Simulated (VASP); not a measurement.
# TiB2 (P6/mmm) in VASP: relaxation of cell and atoms with PBE

Aim: the relaxation of cell and atoms of TiB2 with PBE.

All numbers are computed with VASP 6.6.1; they aren't measurements. Logs are shortened: lines on timing, memory, paths and dates and some standing lists are left out, and cuts for length are marked.

### 1 The cell of the first run

It takes space group P6/mmm (No. 191, hexagonal). Conventional cell: a = 3.035 Å, b = 3.035 Å, c = 3.217 Å, α = 90.00°, β = 90.00°, γ = 120.00°. Within 3.3 Å of Ti (site symmetry 6/mmm) lie 12 B at 2.38 Å and 8 Ti at 3.03 to 3.22 Å. Within 2.4 Å of B (site symmetry -6m2) lie 3 B at 1.75 Å and 6 Ti at 2.38 Å.

### 2 Relaxation of cell and atoms, PBE

Input file INCAR:

```
SYSTEM = TiB2
ALGO = Normal ; EDIFF = 1E-7
EDIFFG = -0.01 ; ENCUT = 500
GGA = PE ; GGA_COMPAT = .FALSE.
IBRION = 2 ; ISIF = 3
ISMEAR = 1 ; LASPH = .TRUE.
LCHARG = .FALSE. ; LREAL = .FALSE.
LWAVE = .FALSE. ; NELM = 120
NELMIN = 4 ; NSW = 60
PREC = Accurate ; SIGMA = 0.05
```

Input file KPOINTS:

```
k-points
0
G
  8 8 7
  0 0 0
```

Input file POSCAR:

```
TiB2
1.0
    3.0347445724      0.0000000000      0.0000000000
   -1.5173722862      2.6281658937      0.0000000000
    0.0000000000      0.0000000000      3.2170044488
Ti B
1 2
Direct
    0.0000000000      0.0000000000      0.0000000000
    0.3333333333      0.6666666667      0.5000000000
    0.6666666667      0.3333333333      0.5000000000
```

Potentials or basis: VASP PAW PBE potentials, release 64 (Ti_sv, B).

On the command line:

```bash
cat potpaw_PBE.64/Ti_sv/POTCAR potpaw_PBE.64/B/POTCAR > POTCAR
mpirun -np 1 vasp_std > vasp.out
```

OUTCAR:

```text
SYSTEM = TiB2
   EDIFF = 1E-7
   EDIFFG = -0.01
   ENCUT = 500
   GGA = PE
   IBRION = 2
   ISIF = 3
   ISMEAR = 1
   LASPH = .TRUE.
   LREAL = .FALSE.
   NELM = 120
   NELMIN = 4
   NSW = 60
   PREC = Accurate

 ion  position               nearest neighbor table
   1  0.000  0.000  0.000-   2 2.38   3 2.38   2 2.38   3 2.38   3 2.38   3 2.38   2 2.38   2 2.38
                             3 2.38   3 2.38   2 2.38   2 2.38
   2  0.333  0.667  0.500-   3 1.75   3 1.75   3 1.75   1 2.38   1 2.38   1 2.38   1 2.38   1 2.38
                             1 2.38
   3  0.667  0.333  0.500-   2 1.75   2 1.75   2 1.75   1 2.38   1 2.38   1 2.38   1 2.38   1 2.38
                             1 2.38

  LATTYP: Found a hexagonal cell.
 ALAT       =     3.0347445724
 C/A-ratio  =     1.0600577321

  Lattice vectors:

 A1 = (   3.0347445724,   0.0000000000,   0.0000000000)
 A2 = (  -1.5173722862,   2.6281658937,   0.0000000000)
 A3 = (   0.0000000000,   0.0000000000,   3.2170044488)

Analysis of symmetry for initial positions (statically):
=====================================================================
 Subroutine PRICEL returns:
 Original cell was already a primitive cell.

 Routine SETGRP: Setting up the symmetry group for a
 hexagonal supercell.

 Subroutine GETGRP returns: Found 24 space group operations
 (whereof 24 operations were pure point group operations)
 out of a pool of 24 trial point group operations.

The static configuration has the point symmetry D_6h.

Analysis of symmetry for dynamics (positions and initial velocities):
=====================================================================
 Subroutine PRICEL returns:
 Original cell was already a primitive cell.

 Routine SETGRP: Setting up the symmetry group for a
 hexagonal supercell.

 Subroutine GETGRP returns: Found 24 space group operations
 (whereof 24 operations were pure point group operations)
 out of a pool of 24 trial point group operations.

The dynamic configuration has the point symmetry D_6h.

 Subroutine INISYM returns: Found 24 space group operations
 (whereof 24 operations are pure point group operations),
 and found     1 'primitive' translations

----------------------------------------------------------------------------------------

                                     Primitive cell
[... 161 lines left out ...]
    -1.517372286  2.628165894  0.000000000     0.000000000  0.380493485  0.000000000
     0.000000000  0.000000000  3.217004449     0.000000000  0.000000000  0.310848187

 POSITION                                       TOTAL-FORCE (eV/Angst)
 -----------------------------------------------------------------------------------
      0.00000      0.00000      0.00000        -0.000000      0.000000     -0.000000
     -0.00000      1.75211      1.60850        -0.000000      0.000000     -0.000000
      1.51737      0.87606      1.60850         0.000000      0.000000      0.000000
 -----------------------------------------------------------------------------------
    total drift:                               -0.000000      0.000000      0.000000

  FREE ENERGIE OF THE ION-ELECTRON SYSTEM (eV)
  ---------------------------------------------------
  free  energy   TOTEN  =       -24.4359575281 eV

  energy  without entropy=      -24.4360034790  energy(sigma->0) =      -24.43597285

--------------------------------------- Ionic step        2  -------------------------------------------

 number of electron      18.0000000 magnetization

 Free energy of the ion-electron system (eV)
  ---------------------------------------------------
  ext. energy  EPLUGINS =         0.00000000
  ---------------------------------------------------
  free energy    TOTEN  =       -24.43597501 eV

  energy without entropy =      -24.43601522  energy(sigma->0) =      -24.43598842

 E-fermi :   9.8896     XC(G=0): -12.7642

 val. band max:        9.8494870991   @ k =   0.0000   0.0000   0.4286
 cond. band min:      10.2653225662   @ k =   0.2500   0.2500   0.0000
 fundamental gap:      0.4158354671
 Fermi energy:         9.8895734336

 k-point     1 :       0.0000    0.0000    0.0000
  band No.  band energies     occupation
      1     -46.9657      2.00000
      2     -23.3169      2.00000
      3     -23.0053      2.00000
      4     -23.0053      2.00000
      5      -3.5078      2.00000
      6       7.3607      2.00000
      7       7.3607      2.00000
      8       7.7102      2.00000
      9       7.8882      2.00000
     10      11.8760      0.00000
     11      11.8760      0.00000
     12      13.6623      0.00000
     13      13.6623      0.00000
[... 354 lines left out ...]
  band No.  band energies     occupation
      1     -46.9114      2.00000
      2     -23.3711      2.00000
      3     -23.3272      2.00000
      4     -23.0707      2.00000
      5      -0.5505      2.00000
      6       2.8780      2.00000
      7       6.0208      2.00000
      8       6.0788      2.00000
      9       7.8068      2.00000
     10      11.7021      0.00000
     11      12.1309      0.00000
     12      13.5053      0.00000
     13      14.3384      0.00000

 [... further k-points ...]

------------------------ aborting loop because EDIFF is reached ----------------------------------------

  FORCE on cell =-STRESS in cart. coord.  units (eV):
  Direction    XX          YY          ZZ          XY          YZ          ZX
  --------------------------------------------------------------------------------------
  -------------------------------------------------------------------------------------
  Total       -0.0151180     -0.0151180     -0.0121316      0.0000000     -0.0000000      0.0000000
  in kB       -0.9430792     -0.9430792     -0.7567818      0.0000000     -0.0000000      0.0000000
  external PRESSURE =      -0.8809801 kB  Pullay stress =       0.0000000 kB

 VOLUME and BASIS-vectors are now :
 -----------------------------------------------------------------------------
  energy-cutoff  :      500.00
  volume of cell :       25.68
      direct lattice vectors                 reciprocal lattice vectors
     3.034833157  0.000000000  0.000000000     0.329507406  0.190241189  0.000000000
    -1.517416578  2.628242610  0.000000000     0.000000000  0.380482379  0.000000000
    -0.000000000 -0.000000000  3.220013003     0.000000000 -0.000000000  0.310557752

 POSITION                                       TOTAL-FORCE (eV/Angst)
 -----------------------------------------------------------------------------------
      3.03483     -0.00000      3.22001         0.000000      0.000000     -0.000000
     -0.00000      1.75216      1.61001        -0.000000     -0.000000      0.000000
      1.51742      0.87608      1.61001         0.000000      0.000000     -0.000000
 -----------------------------------------------------------------------------------
    total drift:                                0.000000      0.000000     -0.000000

  FREE ENERGIE OF THE ION-ELECTRON SYSTEM (eV)
  ---------------------------------------------------
  free  energy   TOTEN  =       -24.4359750143 eV

  energy  without entropy=      -24.4360152186  energy(sigma->0) =      -24.43598842

 reached required accuracy - stopping structural energy minimisation
```

CONTCAR:

```text
TiB2
   1.00000000000000
     3.0348331569727449    0.0000000000000000    0.0000000000000000
    -1.5174165784863725    2.6282426101903806    0.0000000000000000
    -0.0000000000000000   -0.0000000000000000    3.2200130028942224
  Ti              B
     1     2
Direct
     1.0000000000000000    0.0000000000000000    1.0000000000000000
     0.3333333332999970    0.6666666667000030    0.5000000000000000
     0.6666666667000030    0.3333333332999970    0.5000000000000000

  0.00000000E+00  0.00000000E+00  0.00000000E+00
  0.00000000E+00  0.00000000E+00  0.00000000E+00
  0.00000000E+00  0.00000000E+00  0.00000000E+00
```

It took 15 s on 1 thread of Intel Xeon (Emerald Rapids), shared host; peak memory 0.14 GiB.

What came out:

- Free energy: -24.4360 eV
- Relaxed volume: 8.56 Å³/atom
- Relaxed cell: a = 3.035 Å, b = 3.035 Å, c = 3.220 Å, α = 90.00°, β = 90.00°, γ = 120.00°
- Space group after relaxing (to 0.1 Å): P6/mmm (No. 191)
- Energy gained by relaxing: 0.0 meV/atom
- Ionic steps: 2
- Pressure after relaxing: -0.1 GPa
- Band gap on the k mesh: zero (bands 9 and 10 overlap by 0.53 eV)

Final structure:
```xyz
3
Lattice="3.0348 0.0000 0.0000 -1.5174 2.6282 0.0000 0.0000 0.0000 3.2200" Properties=species:S:1:pos:R:3 pbc="T T T"
Ti    3.0348    0.0000    3.2200
B     0.0000    1.7522    1.6100
B     1.5174    0.8761    1.6100
```

The gap in the log of VASP goes by the Fermi energy; the results here count the filled bands.